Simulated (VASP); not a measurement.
# Sr4HO4 (a cell with a defect) in VASP: a series of runs

Runs on Sr4HO4 (a cell with a defect). Level: PBE. Tasks: single point.

All numbers are computed with VASP 6.6.1; they aren't measurements. Logs are shortened: lines on timing, memory, paths and dates and some standing lists are left out, and cuts for length are marked.

## 1. The cell of the first run

The cell holds a defect, 9 atoms: a = 7.259 Å, b = 7.259 Å, c = 3.629 Å, α = 60.00°, β = 60.00°, γ = 60.00°.

## 2. Single point, PBE

The input, INCAR:

```
SYSTEM = Sr4HO4
PREC = Accurate
ENCUT = 520
EDIFF = 1E-6
ISMEAR = 0
SIGMA = 0.05
LREAL = .FALSE.
LASPH = .TRUE.
NELM = 120
ALGO = Normal
ISIF = 2
LWAVE = .FALSE.
LCHARG = .FALSE.
GGA = PE
NBANDS = 42
GGA_COMPAT = .FALSE.
```

The input, KPOINTS:

```
regular mesh
0
G
  2 2 4
  0 0 0
```

The input, POSCAR:

```
Sr4HO4
1.0
    0.0000000000      5.1326000000      5.1326000000
    5.1326000000      0.0000000000      5.1326000000
    2.5663000000      2.5663000000      0.0000000000
Sr O H
4 4 1
Direct
    0.2500000000      0.2500000000      0.5000000000
    0.2500000000      0.7500000000      0.5000000000
    0.7500000000      0.2500000000      0.5000000000
    0.7500000000      0.7500000000      0.5000000000
    0.0000000000      0.0000000000      0.0000000000
    0.0000000000      0.5000000000      0.0000000000
    0.5000000000      0.0000000000      0.0000000000
    0.5000000000      0.5000000000      0.0000000000
   -0.0747289873     -0.0747291821      0.4786466898
```

Potentials or basis: VASP PAW PBE potentials, release 64 (Sr_sv, O, H).

Command:

```bash
$ cat potpaw_PBE.64/Sr_sv/POTCAR potpaw_PBE.64/O/POTCAR potpaw_PBE.64/H/POTCAR > POTCAR
$ mpirun -np 1 vasp_std > vasp.out
```

OUTCAR:

```text
SYSTEM = Sr4HO4
   PREC = Accurate
   ENCUT = 520
   EDIFF = 1E-6
   ISMEAR = 0
   LREAL = .FALSE.
   LASPH = .TRUE.
   NELM = 120
   ISIF = 2
   GGA = PE

 ion  position               nearest neighbor table
   1  0.250  0.250  0.500-   5 2.57   6 2.57   7 2.57   6 2.57   7 2.57   8 2.57   3 3.63   3 3.63
                             2 3.63   2 3.63   2 3.63   2 3.63   4 3.63   3 3.63   3 3.63   4 3.63
   2  0.250  0.750  0.500-   9 2.07   6 2.57   8 2.57   5 2.57   5 2.57   7 2.57   8 2.57   4 3.63
                             1 3.63   4 3.63   1 3.63   1 3.63   1 3.63   3 3.63   4 3.63   3 3.63
   3  0.750  0.250  0.500-   9 2.07   7 2.57   8 2.57   5 2.57   5 2.57   6 2.57   8 2.57   4 3.63
                             1 3.63   4 3.63   1 3.63   4 3.63   2 3.63   4 3.63   1 3.63   1 3.63
   4  0.750  0.750  0.500-   9 2.16   7 2.57   8 2.57   6 2.57   5 2.57   6 2.57   7 2.57   3 3.63
                             2 3.63   3 3.63   2 3.63   3 3.63   1 3.63   3 3.63   2 3.63   1 3.63
   5  0.000  0.000  0.000-   9 1.42   3 2.57   4 2.57   2 2.57   1 2.57   2 2.57   3 2.57
   6  0.000  0.500  0.000-   1 2.57   3 2.57   4 2.57   1 2.57   2 2.57   4 2.57
   7  0.500  0.000  0.000-   1 2.57   2 2.57   4 2.57   1 2.57   3 2.57   4 2.57
   8  0.500  0.500  0.000-   1 2.57   2 2.57   3 2.57   2 2.57   3 2.57   4 2.57
   9  0.925  0.925  0.479-   5 1.42   2 2.07   3 2.07   4 2.16

  LATTYP: Found a base centered orthorhombic cell.
 ALAT       =     7.2585925302
 B/A-ratio  =     1.4142135624
 C/A-ratio  =     0.5000000000

  Lattice vectors:

 A1 = (  -2.5663000000,   2.5663000000,  -5.1326000000)
 A2 = (  -2.5663000000,   2.5663000000,   5.1326000000)
 A3 = (   2.5663000000,   2.5663000000,   0.0000000000)

Analysis of symmetry for initial positions (statically):
=====================================================================
 Subroutine PRICEL returns:
 Original cell was already a primitive cell.

 Routine SETGRP: Setting up the symmetry group for a
 base centered orthorhombic supercell.

 Subroutine GETGRP returns: Found  2 space group operations
 (whereof  2 operations were pure point group operations)
 out of a pool of  8 trial point group operations.

The static configuration has the point symmetry C_1h.

Analysis of symmetry for dynamics (positions and initial velocities):
=====================================================================
 Subroutine PRICEL returns:
 Original cell was already a primitive cell.

 Routine SETGRP: Setting up the symmetry group for a
 base centered orthorhombic supercell.

 Subroutine GETGRP returns: Found  2 space group operations
 (whereof  2 operations were pure point group operations)
 out of a pool of  8 trial point group operations.

The dynamic configuration has the point symmetry C_1h.

 Subroutine INISYM returns: Found  2 space group operations
 (whereof  2 operations are pure point group operations),
 and found     1 'primitive' translations

----------------------------------------------------------------------------------------

                                     Primitive cell

  volume of cell :     135.2111

  direct lattice vectors                    reciprocal lattice vectors
     0.000000000  5.132600000  5.132600000    -0.097416514  0.097416514  0.097416514
     5.132600000  0.000000000  5.132600000     0.097416514 -0.097416514  0.097416514
     2.566300000  2.566300000  0.000000000     0.194833028  0.194833028 -0.194833028

  length of vectors
     7.258592530  7.258592530  3.629296265     0.168730352  0.168730352  0.337460704

  position of ions in fractional coordinates (direct lattice)
     0.250000000  0.250000000  0.500000000
     0.250000000  0.750000000  0.500000000
     0.750000000  0.250000000  0.500000000
     0.750000000  0.750000000  0.500000000
     0.000000000  0.000000000  0.000000000
     0.000000000  0.500000000  0.000000000
     0.500000000  0.000000000  0.000000000
     0.500000000  0.500000000  0.000000000
     0.925271013  0.925270818  0.478646690

  ion indices of the primitive-cell ions
   primitive index   ion index
                 1           1
                 2           2
                 3           3
                 4           4
                 5           5
                 6           6
                 7           7
                 8           8
                 9           9

----------------------------------------------------------------------------------------

 KPOINTS: regular mesh

Automatic generation of k-mesh.
 Grid dimensions read from file:
 generate k-points for:    2    2    4

 Generating k-lattice:

  Cartesian coordinates                     Fractional coordinates (reciprocal lattice)
    -0.048708257  0.048708257  0.048708257     0.500000000  0.000000000  0.000000000
     0.048708257 -0.048708257  0.048708257     0.000000000  0.500000000  0.000000000
     0.048708257  0.048708257 -0.048708257     0.000000000  0.000000000  0.250000000

  Length of vectors
     0.084365176  0.084365176  0.084365176

  Shift w.r.t. Gamma in fractional coordinates (k-lattice)
     0.000000000  0.000000000  0.000000000

 Subroutine IBZKPT returns following result:
 ===========================================

 Found      9 irreducible k-points:

 Following reciprocal coordinates:
            Coordinates               Weight
  0.000000  0.000000  0.000000      1.000000
  0.500000  0.000000  0.000000      2.000000
  0.500000  0.500000  0.000000      1.000000
  0.000000  0.000000  0.250000      2.000000
  0.500000  0.500000  0.250000      2.000000
  0.500000  0.000000  0.250000      4.000000
  0.000000  0.000000  0.500000      1.000000
  0.500000  0.000000  0.500000      2.000000
  0.500000  0.500000  0.500000      1.000000
   k-points           NKPTS =      9   k-points in BZ     NKDIM =      9   number of bands    NBANDS=     42
   number of dos      NEDOS =    301   number of ions     NIONS =      9
   total plane-waves  NPLWV =  81648
   dimension x,y,z NGX =    54 NGY =   54 NGZ =   28
   dimension x,y,z NGXF=   108 NGYF=  108 NGZF=   56
   ions per type =               4   4   1
   NGX,Y,Z   is equivalent  to a cutoff of  12.37, 12.37, 12.83 a.u.
   NGXF,Y,Z  is equivalent  to a cutoff of  24.74, 24.74, 25.65 a.u.
 SYSTEM =  Sr4HO4
   PREC   = accura    normal or accurate (medium, high low for compatibility)
   ISTART =      0    job   : 0-new  1-cont  2-samecut
   ICHARG =      2    charge: 1-file 2-atom 10-const
   ISPIN  =      1    spin polarized calculation?
   LNONCOLLINEAR =      F non collinear calculations
   LSORBIT =      F    spin-orbit coupling
   LASPH  =      T    aspherical Exc in radial PAW
   ENCUT  =  520.0 eV  38.22 Ry    6.18 a.u.  13.50 13.50  6.75*2*pi/ulx,y,z
   NELM   =    120;   NELMIN=  2; NELMDL= -5     # of ELM steps
   EDIFF  = 0.1E-05   stopping-criterion for ELM
   LREAL  =      F    real-space projection
   EDIFFG = 0.1E-04   stopping-criterion for IOM
   NSW    =      0    number of steps for IOM
   IBRION =     -1    ionic relax: 0-MD 1-quasi-New 2-CG
   NFREE  =      0    steps in history (QN), initial steepest desc. (CG)
   ISIF   =      2    stress and relaxation
   ISYM   =      2    0-nonsym 1-usesym 2-fastsym
   POTIM  = 0.5000    time-step for ionic-motion
   TEBEG  =    0.0;   TEEND  =   0.0 temperature during run
   PSTRESS=    0.0 pullay stress
   NELECT =      65.0000    total number of electrons
   NUPDOWN=      -1.0000    fix difference up-down
   EMIN   =  10.00;   EMAX   =-10.00  energy-range for DOS
   EFERMI =   0.00;   METHOD = LEGACY
   ISMEAR =     0;   SIGMA  =   0.05  broadening in eV -4-tet -1-fermi 0-gaus
   EFERMI_NEDOS =   21; number of points for ismear=-14 and -15
   IALGO  =     38    algorithm
   IMIX   =      4    mixing-type and parameters
     AMIX     =   0.40;   BMIX     =  1.00
     AMIX_MAG =   1.60;   BMIX_MAG =  1.00
  volume/ion in A,a.u.               =      15.02       101.38
  Fermi-wavevector in a.u.,A,eV,Ry     =   1.282454  2.423487 22.377349  1.644689
  Thomas-Fermi vector in A             =   2.414765
   LORBIT       =      0    0 simple, 1 ext, 2 COOP (PROOUT), +10 PAW based schemes
   GGA     = PE    functional components
   LHFCALC =     F    Hartree Fock is set to
   AEXX    =    0.0000 exact exchange contribution
   IVDW    =     0    specifies the selected vdW correction
   LEPSILON=     F    determine dielectric tensor
   LRPA    =     F    only Hartree local field effects (RPA)
 non-spin polarized calculation
 Gauss-broadening in eV      SIGMA  =   0.05
  energy-cutoff  :      520.00
  volume of cell :      135.21
 maximum number of plane-waves:      3699
 NGX is ok and might be reduce to    54

 number of electron      65.0000014 magnetization

 Free energy of the ion-electron system (eV)
  ---------------------------------------------------
  ext. energy  EPLUGINS =         0.00000000
  ---------------------------------------------------
  free energy    TOTEN  =       -48.62190950 eV

  energy without entropy =      -48.61380205  energy(sigma->0) =      -48.61785578

 E-fermi :   4.2014     XC(G=0): -10.1893

 val. band max:        4.1610682217   @ k =   0.5000   0.5000   0.2500
 cond. band min:       4.2185686208   @ k =   0.5000   0.0000   0.2500
 fundamental gap:      0.0575003991
 Fermi energy:         4.2013897507

 k-point     1 :       0.0000    0.0000    0.0000
  band No.  band energies     occupation
      1     -30.5464      2.00000
      2     -30.4009      2.00000
      3     -30.3702      2.00000
      4     -30.2510      2.00000
      5     -15.6342      2.00000
      6     -14.7763      2.00000
[... 34 lines left out ...]
     41       9.7173      0.00000
     42      10.1046      0.00000
[... 319 lines left out ...]
      2     -30.3773      2.00000
      3     -30.3263      2.00000
      4     -30.2297      2.00000
      5     -15.3908      2.00000
      6     -14.3980      2.00000
[... 34 lines left out ...]
     41       9.8966      0.00000
     42      10.0062      0.00000

------------------------ aborting loop because EDIFF is reached ----------------------------------------

  FORCE on cell =-STRESS in cart. coord.  units (eV):
  Direction    XX          YY          ZZ          XY          YZ          ZX
  --------------------------------------------------------------------------------------
  -------------------------------------------------------------------------------------
  Total        6.9188120      6.9188120      5.6154425     -1.3637891      1.0568316      1.0568316
  in kB       81.9841417     81.9841417     66.5399255    -16.1601552     12.5228768     12.5228769
  external PRESSURE =      76.8360697 kB  Pullay stress =       0.0000000 kB

 VOLUME and BASIS-vectors are now :
 -----------------------------------------------------------------------------
  energy-cutoff  :      520.00
  volume of cell :      135.21
      direct lattice vectors                 reciprocal lattice vectors
     0.000000000  5.132600000  5.132600000    -0.097416514  0.097416514  0.097416514
     5.132600000  0.000000000  5.132600000     0.097416514 -0.097416514  0.097416514
     2.566300000  2.566300000  0.000000000     0.194833028  0.194833028 -0.194833028

 POSITION                                       TOTAL-FORCE (eV/Angst)
 -----------------------------------------------------------------------------------
      2.56630      2.56630      2.56630         0.031554      0.031554      0.421462
      5.13260      2.56630      5.13260        -0.788176      1.300670      0.281671
      2.56630      5.13260      5.13260         1.300670     -0.788176      0.281671
      5.13260      5.13260      7.69890        -0.348673     -0.348673     -0.671501
      0.00000      0.00000      0.00000        -0.175763     -0.175763      0.055625
      2.56630      0.00000      2.56630        -0.259294      0.255682     -0.166527
      0.00000      2.56630      2.56630         0.255682     -0.259294     -0.166527
      2.56630      2.56630      5.13260        -0.001575     -0.001575     -0.107374
      5.97740      5.97740      9.49809        -0.014425     -0.014425      0.071501
 -----------------------------------------------------------------------------------
    total drift:                                0.000004     -0.000037      0.000089

  FREE ENERGIE OF THE ION-ELECTRON SYSTEM (eV)
  ---------------------------------------------------
  free  energy   TOTEN  =       -48.6219095024 eV

  energy  without entropy=      -48.6138020489  energy(sigma->0) =      -48.61785578
```

Run time: 78 s. Hardware: 1 thread of Intel Xeon 8481C, shared host; peak memory 0.29 GiB.

Results:

```yaml
Free_energy: -48.6219 eV
Pressure: 7.7 GPa
Largest_force: 1.547 eV/Å
Band_gap_on_the_k_mesh: zero (an odd number of electrons rules out a gap without spin polarisation)
```

Forces in eV/Å, atoms in the order of the input:
```
Sr   0.032  0.032  0.421
Sr  -0.788  1.301  0.282
Sr   1.301 -0.788  0.282
Sr  -0.349 -0.349 -0.672
O   -0.176 -0.176  0.056
O   -0.259  0.256 -0.167
O    0.256 -0.259 -0.167
O   -0.002 -0.002 -0.107
H   -0.014 -0.014  0.072
```

Stress tensor (GPa, compression positive):
```
 8.20 -1.62  1.25
-1.62  8.20  1.25
 1.25  1.25  6.65
```

Caveat: the k points lie up to 0.53 Å⁻¹ apart, too coarse for converged energies and pressures of a metal; an odd number of electrons without spin polarisation forces a metal; a magnetic or distorted state may lie lower.

## 3. Single point, PBE

The input, INCAR:

```
SYSTEM = Sr4HO4
PREC     = Accurate       ! precision mode
ENCUT    = 520            ! plane-wave cutoff, eV
EDIFF    = 1E-6           ! SCF threshold, eV
ISMEAR   = 0              ! smearing method
SIGMA    = 0.05           ! smearing width, eV
LREAL    = .FALSE.        ! projectors in reciprocal space
LASPH    = .TRUE.         ! aspherical terms in the spheres
NELM     = 120            ! most SCF steps
ALGO     = Normal         ! electronic algorithm
ISIF     = 2              ! what is computed and relaxed
LWAVE    = .FALSE.        ! write WAVECAR
LCHARG   = .FALSE.        ! write CHGCAR
GGA      = PE             ! functional
NBANDS   = 42             ! bands
GGA_COMPAT= .FALSE.
```

The input, KPOINTS:

```
Automatic mesh
0
G
  2 2 4
  0 0 0
```

POSCAR: that of step 2 with these lines changed.

```diff
@@ -16,2 +16,2 @@
     0.5000000000      0.5000000000      0.0000000000
-   -0.0747289873     -0.0747291821      0.4786466898
+    0.0747288898      0.0747286950      0.1797305459
```

Potentials or basis: VASP PAW PBE potentials, release 64 (Sr_sv, O, H).

Command:

```bash
$ cat potpaw_PBE.64/Sr_sv/POTCAR potpaw_PBE.64/O/POTCAR potpaw_PBE.64/H/POTCAR > POTCAR
$ mpirun -np 1 vasp_std > vasp.out
```

Run time: 75 s. Hardware: 1 thread of Intel Xeon 8481C, shared host; peak memory 0.29 GiB.

It converged, with:

- Free energy: -48.6219 eV
- Pressure: 7.7 GPa
- Largest force: 1.547 eV/Å
- Band gap on the k mesh: zero (an odd number of electrons rules out a gap without spin polarisation)

Forces on the atoms (eV/Å):
```
Sr  -0.349 -0.349  0.671
Sr  -0.788  1.301 -0.282
Sr   1.301 -0.788 -0.282
Sr   0.032  0.032 -0.421
O   -0.176 -0.176 -0.056
O    0.256 -0.259  0.167
O   -0.259  0.256  0.167
O   -0.002 -0.002  0.107
H   -0.014 -0.014 -0.071
```

Stress tensor (GPa, compression positive):
```
 8.20 -1.62 -1.25
-1.62  8.20 -1.25
-1.25 -1.25  6.66
```

Levels at points of the mesh, in eV from the Fermi level:
```tsv
k point	band 29	band 30	band 31	band 32	band 33	band 34	band 35	band 36	band 37	band 38
(0.00, 0.00, 0.00)	-2.80	-2.49	-2.40	-2.37	-0.83	1.14	2.77	3.68	3.69	3.90
(0.50, 0.00, 0.00)	-2.99	-2.98	-2.98	-2.97	-0.27	2.55	2.92	3.49	3.54	3.89
(0.50, 0.50, 0.00)	-2.83	-2.79	-2.50	-2.48	-0.45	1.97	2.45	3.43	3.73	3.73
(0.00, 0.00, 0.50)	-2.82	-2.55	-2.54	-2.44	-0.57	0.79	2.72	4.10	4.72	5.45
(0.50, 0.00, 0.50)	-3.12	-3.05	-2.99	-2.96	0.19	2.51	2.53	2.58	3.95	5.14
(0.50, 0.50, 0.50)	-3.03	-2.88	-2.80	-2.76	0.51	3.45	3.54	3.56	3.68	3.79
```

Caveat: the k points lie up to 0.53 Å⁻¹ apart, too coarse for converged energies and pressures of a metal; an odd number of electrons without spin polarisation forces a metal; a magnetic or distorted state may lie lower.

The gap in the log of VASP goes by the Fermi energy; the results here count the filled bands.